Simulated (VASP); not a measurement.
# ZrSe2 in VASP: single point with PBE+D3(BJ)

Aim: the single point of ZrSe2 with PBE+D3(BJ).

Program: VASP 6.6.1. These are calculated values, not measurements. Logs are shortened: lines on timing, memory, paths and dates and some standing lists are left out, and cuts for length are marked.

### 1 The cell of the first run

The cell holds a slab with vacuum, 3 atoms: a = 3.648 Å, b = 3.648 Å, c = 24.260 Å, α = 90.00°, β = 90.00°, γ = 120.00°.

### 2 Single point, PBE+D3(BJ)

Input file INCAR:

```
PREC     = Accurate       # precision mode
ENCUT    = 400            # plane-wave cutoff, eV
EDIFF    = 1E-6           # SCF threshold, eV
ISMEAR   = 0              # smearing method
SIGMA    = 0.04           # smearing width, eV
LREAL    = F              # projectors in reciprocal space
LASPH    = T              # aspherical terms in the spheres
NELM     = 120            # most SCF steps
ALGO     = Normal         # electronic algorithm
ISIF     = 2              # what is computed and relaxed
LWAVE    = F              # write WAVECAR
LCHARG   = T              # write CHGCAR
LDIPOL   = T            
IDIPOL   = 3            
DIPOL    = 0.5 0.5 0.620
GGA      = PE             # functional
IVDW     = 12             # dispersion correction
LELF     = T              # ELF
LVHAR    = T            
LVACPOTAV= T            
NBANDS   = 19             # bands
GGA_COMPAT= F            
NELMDL   = -8
```

Input file KPOINTS:

```
Automatic mesh
0
Gamma
  12 12 1
```

Input file POSCAR:

```
ZrSe2
1.0
    3.6484482551      0.0000000000      0.0000000000
   -1.8242241276      3.1596488733      0.0000000000
    0.0000000000      0.0000000000     24.2600000000
Se Zr
2 1
Direct
    0.3333333333      0.6666666667      0.5520464126
    0.6666666667      0.3333333333      0.6872958917
    0.0000000000      0.0000000000      0.6194839085
```

Potentials or basis: VASP PAW PBE potentials, release 64 (Se, Zr_sv).

Run with:

```sh
> cat potpaw_PBE.64/Se/POTCAR potpaw_PBE.64/Zr_sv/POTCAR > POTCAR
> mpirun -np 1 vasp_std > vasp.out
```

OUTCAR:

```text
PREC = Accurate
   ENCUT = 400
   EDIFF = 1E-6
   ISMEAR = 0
   LREAL = F
   LASPH = T
   NELM = 120
   ISIF = 2
   GGA = PE
   IVDW = 12
   NELMDL = -8
 IVDW          = 12

 ion  position               nearest neighbor table
   1  0.333  0.667  0.552-   3 2.67   3 2.67   3 2.67
   2  0.667  0.333  0.687-   3 2.67   3 2.67   3 2.67
   3  0.000  0.000  0.619-   1 2.67   1 2.67   1 2.67   2 2.67   2 2.67   2 2.67

  LATTYP: Found a hexagonal cell.
 ALAT       =     3.6484482551
 C/A-ratio  =     6.6494022400

  Lattice vectors:

 A1 = (   3.6484482551,   0.0000000000,   0.0000000000)
 A2 = (  -1.8242241276,   3.1596488733,   0.0000000000)
 A3 = (   0.0000000000,   0.0000000000,  24.2600000000)

Analysis of symmetry for initial positions (statically):
=====================================================================
 Subroutine PRICEL returns:
 Original cell was already a primitive cell.

 Routine SETGRP: Setting up the symmetry group for a
 hexagonal supercell.

 Subroutine GETGRP returns: Found  6 space group operations
 (whereof  6 operations were pure point group operations)
 out of a pool of 24 trial point group operations.

The static configuration has the point symmetry C_3v.

Analysis of symmetry for dynamics (positions and initial velocities):
=====================================================================
 Subroutine PRICEL returns:
 Original cell was already a primitive cell.

 Routine SETGRP: Setting up the symmetry group for a
 hexagonal supercell.

 Subroutine GETGRP returns: Found  6 space group operations
 (whereof  6 operations were pure point group operations)
 out of a pool of 24 trial point group operations.

The dynamic configuration has the point symmetry C_3v.

 Subroutine INISYM returns: Found  6 space group operations
 (whereof  6 operations are pure point group operations),
 and found     1 'primitive' translations

----------------------------------------------------------------------------------------

                                     Primitive cell

  volume of cell :     279.6648

  direct lattice vectors                    reciprocal lattice vectors
     3.648448255  0.000000000  0.000000000     0.274089128  0.158245432  0.000000000
    -1.824224128  3.159648873  0.000000000     0.000000000  0.316490863  0.000000000
     0.000000000  0.000000000 24.260000000     0.000000000  0.000000000  0.041220115

  length of vectors
     3.648448255  3.648448255 24.260000000     0.316490863  0.316490863  0.041220115

  position of ions in fractional coordinates (direct lattice)
     0.333333333  0.666666667  0.552046413
     0.666666667  0.333333333  0.687295892
     0.000000000  0.000000000  0.619483909

  ion indices of the primitive-cell ions
   primitive index   ion index
                 1           1
                 2           2
                 3           3

----------------------------------------------------------------------------------------

 KPOINTS: Automatic mesh

Automatic generation of k-mesh.
 Grid dimensions read from file:
 generate k-points for:   12   12    1

 Generating k-lattice:

  Cartesian coordinates                     Fractional coordinates (reciprocal lattice)
     0.022840761  0.013187119  0.000000000     0.083333333  0.000000000  0.000000000
     0.000000000  0.026374239  0.000000000     0.000000000  0.083333333  0.000000000
     0.000000000  0.000000000  0.041220115     0.000000000  0.000000000  1.000000000

  Length of vectors
     0.026374239  0.026374239  0.041220115

  Shift w.r.t. Gamma in fractional coordinates (k-lattice)
     0.000000000  0.000000000  0.000000000

 Subroutine IBZKPT returns following result:
 ===========================================

 Found     19 irreducible k-points:

 Following reciprocal coordinates:
            Coordinates               Weight
  0.000000  0.000000  0.000000      1.000000
  0.083333  0.000000  0.000000      6.000000
  0.166667  0.000000  0.000000      6.000000
  0.250000  0.000000  0.000000      6.000000
  0.333333  0.000000  0.000000      6.000000
  0.416667  0.000000  0.000000      6.000000
[... 11 lines left out ...]
  0.333333  0.250000  0.000000     12.000000
  0.333333  0.333333  0.000000      2.000000
   k-points           NKPTS =     19   k-points in BZ     NKDIM =     19   number of bands    NBANDS=     19
   number of dos      NEDOS =    301   number of ions     NIONS =      3
   total plane-waves  NPLWV =  92160
   dimension x,y,z NGX =    24 NGY =   24 NGZ =  160
   dimension x,y,z NGXF=    48 NGYF=   48 NGZF=  320
   ions per type =               2   1
   NGX,Y,Z   is equivalent  to a cutoff of  10.94, 10.94, 10.96 a.u.
   NGXF,Y,Z  is equivalent  to a cutoff of  21.87, 21.87, 21.93 a.u.
 SYSTEM =  unknown system
   PREC   = accura    normal or accurate (medium, high low for compatibility)
   ISTART =      0    job   : 0-new  1-cont  2-samecut
   ICHARG =      2    charge: 1-file 2-atom 10-const
   ISPIN  =      1    spin polarized calculation?
   LNONCOLLINEAR =      F non collinear calculations
   LSORBIT =      F    spin-orbit coupling
   LASPH  =      T    aspherical Exc in radial PAW
   ENCUT  =  400.0 eV  29.40 Ry    5.42 a.u.   5.95  5.95 39.56*2*pi/ulx,y,z
   NELM   =    120;   NELMIN=  2; NELMDL= -8     # of ELM steps
   EDIFF  = 0.1E-05   stopping-criterion for ELM
   LREAL  =      F    real-space projection
   EDIFFG = 0.1E-04   stopping-criterion for IOM
   NSW    =      0    number of steps for IOM
   IBRION =     -1    ionic relax: 0-MD 1-quasi-New 2-CG
   NFREE  =      0    steps in history (QN), initial steepest desc. (CG)
   ISIF   =      2    stress and relaxation
   ISYM   =      2    0-nonsym 1-usesym 2-fastsym
   POTIM  = 0.5000    time-step for ionic-motion
   TEBEG  =    0.0;   TEEND  =   0.0 temperature during run
   PSTRESS=    0.0 pullay stress
   NELECT =      24.0000    total number of electrons
   NUPDOWN=      -1.0000    fix difference up-down
   EMIN   =  10.00;   EMAX   =-10.00  energy-range for DOS
   EFERMI =   0.00;   METHOD = LEGACY
   ISMEAR =     0;   SIGMA  =   0.04  broadening in eV -4-tet -1-fermi 0-gaus
   EFERMI_NEDOS =   21; number of points for ismear=-14 and -15
   IALGO  =     38    algorithm
   IMIX   =      4    mixing-type and parameters
     AMIX     =   0.40;   BMIX     =  1.00
     AMIX_MAG =   1.60;   BMIX_MAG =  1.00
  volume/ion in A,a.u.               =      93.22       629.09
  Fermi-wavevector in a.u.,A,eV,Ry     =   0.722103  1.364577  7.094528  0.521433
  Thomas-Fermi vector in A             =   1.811981
   LORBIT       =      0    0 simple, 1 ext, 2 COOP (PROOUT), +10 PAW based schemes
   GGA     = PE    functional components
   LHFCALC =     F    Hartree Fock is set to
   AEXX    =    0.0000 exact exchange contribution
   IVDW    =    12    specifies the selected vdW correction
   LEPSILON=     F    determine dielectric tensor
   LRPA    =     F    only Hartree local field effects (RPA)
 non-spin polarized calculation
 Gauss-broadening in eV      SIGMA  =   0.04
  energy-cutoff  :      400.00
  volume of cell :      279.66
 maximum number of plane-waves:      5121
 NGX is ok and might be reduce to    24
   NGX = 11   NGY = 11   NGZ = 79

 dipolmoment           0.000000      0.000000     -0.000000 electrons x Angstroem

 number of electron      23.9999998 magnetization

 dipolmoment           0.000000      0.000000      0.001355 electrons x Angstroem

 Free energy of the ion-electron system (eV)
  ---------------------------------------------------
  ext. energy  EPLUGINS =         0.00000000
  ---------------------------------------------------
  free energy    TOTEN  =       -19.48840623 eV

  energy without entropy =      -19.48760954  energy(sigma->0) =      -19.48800788

 E-fermi :  -2.5688     XC(G=0):  -2.9707

 val. band max:       -2.8576042851   @ k =   0.0833   0.0000   0.0000
 cond. band min:      -2.5628019347   @ k =   0.5000   0.0000   0.0000
 fundamental gap:      0.2948023504
 Fermi energy:        -2.5688336372

 k-point     1 :       0.0000    0.0000    0.0000
  band No.  band energies     occupation
      1     -52.0141      2.00000
      2     -30.0919      2.00000
      3     -29.9472      2.00000
      4     -29.9472      2.00000
      5     -15.9578      2.00000
      6     -15.0798      2.00000
[... 11 lines left out ...]
     18       1.8149      0.00000
     19       2.3307      0.00000

 k-point     2 :       0.0833    0.0000    0.0000
  band No.  band energies     occupation
      1     -52.0128      2.00000
      2     -30.0875      2.00000
      3     -29.9654      2.00000
      4     -29.9511      2.00000
      5     -15.8871      2.00000
      6     -15.0700      2.00000
[... 11 lines left out ...]
     18       2.0715      0.00000
     19       2.4727      0.00000

 k-point     3 :       0.1667    0.0000    0.0000
  band No.  band energies     occupation
      1     -52.0090      2.00000
      2     -30.0757      2.00000
      3     -30.0147      2.00000
      4     -29.9618      2.00000
      5     -15.6891      2.00000
      6     -15.0413      2.00000
[... 11 lines left out ...]
     18       2.5753      0.00000
     19       2.8395      0.00000

 k-point     4 :       0.2500    0.0000    0.0000
  band No.  band energies     occupation
      1     -52.0039      2.00000
      2     -30.0828      2.00000
      3     -30.0578      2.00000
      4     -29.9763      2.00000
      5     -15.4116      2.00000
      6     -14.9910      2.00000
[... 297 lines left out ...]
     18       4.3828      0.00000
     19       4.4931      0.00000

 k-point    18 :       0.3333    0.2500    0.0000
  band No.  band energies     occupation
      1     -51.9919      2.00000
      2     -30.1626      2.00000
      3     -30.0852      2.00000
      4     -30.0200      2.00000
      5     -14.8272      2.00000
      6     -14.6947      2.00000
[... 11 lines left out ...]
     18       4.4042      0.00000
     19       4.5664      0.00000

 k-point    19 :       0.3333    0.3333    0.0000
  band No.  band energies     occupation
      1     -51.9912      2.00000
      2     -30.1297      2.00000
      3     -30.1289      2.00000
      4     -30.0180      2.00000
      5     -14.7483      2.00000
      6     -14.7211      2.00000
[... 11 lines left out ...]
     18       4.4299      0.00000
     19       5.3162      0.00000

------------------------ aborting loop because EDIFF is reached ----------------------------------------

 Edisp (eV)   -0.86153

 E8    (eV) :    -0.4129

  FORCE on cell =-STRESS in cart. coord.  units (eV):
  Direction    XX          YY          ZZ          XY          YZ          ZX
  --------------------------------------------------------------------------------------
  -------------------------------------------------------------------------------------
  Total       1.78210     1.78210     0.09431    -0.00000     0.00000     0.00000
  in kB      10.20950    10.20950     0.54029    -0.00000     0.00000     0.00000
  external pressure =        6.99 kB  Pullay stress =        0.00 kB

 VOLUME and BASIS-vectors are now :
 -----------------------------------------------------------------------------
  energy-cutoff  :      400.00
  volume of cell :      279.66
      direct lattice vectors                 reciprocal lattice vectors
     3.648448255  0.000000000  0.000000000     0.274089128  0.158245432  0.000000000
    -1.824224128  3.159648873  0.000000000     0.000000000  0.316490863  0.000000000
     0.000000000  0.000000000 24.260000000     0.000000000  0.000000000  0.041220115

 POSITION                                       TOTAL-FORCE (eV/Angst)
 -----------------------------------------------------------------------------------
     -0.00000      2.10643     13.39265         0.000000      0.000000     -0.078578
      1.82422      1.05322     16.67380        -0.000000     -0.000000      0.007932
      0.00000      0.00000     15.02868        -0.000000     -0.000000      0.070646
 -----------------------------------------------------------------------------------
    total drift:                               -0.000000      0.000000     -0.000086

  FREE ENERGIE OF THE ION-ELECTRON SYSTEM (eV)
  ---------------------------------------------------
  free  energy   TOTEN  =       -20.3499386824 eV

  energy  without entropy=      -20.3491419895  energy(sigma->0) =      -20.34954034

 vacuum level on the upper side and lower side of the slab         2.672         2.651
```

Run time: 1.8 min. Hardware: 1 thread of Intel Xeon 8481C, shared host; peak memory 0.33 GiB.

Results:

- Free energy: -20.3499 eV
- Largest force: 0.079 eV/Å
- Band gap on the k mesh: zero (filled and empty bands overlap)
- Dispersion energy per atom: -0.287 eV

Forces on the atoms (eV/Å):
```
Se   0.000  0.000 -0.079
Se   0.000  0.000  0.008
Zr   0.000  0.000  0.071
```

The gap in the log of VASP goes by the Fermi energy; the results here count the filled bands.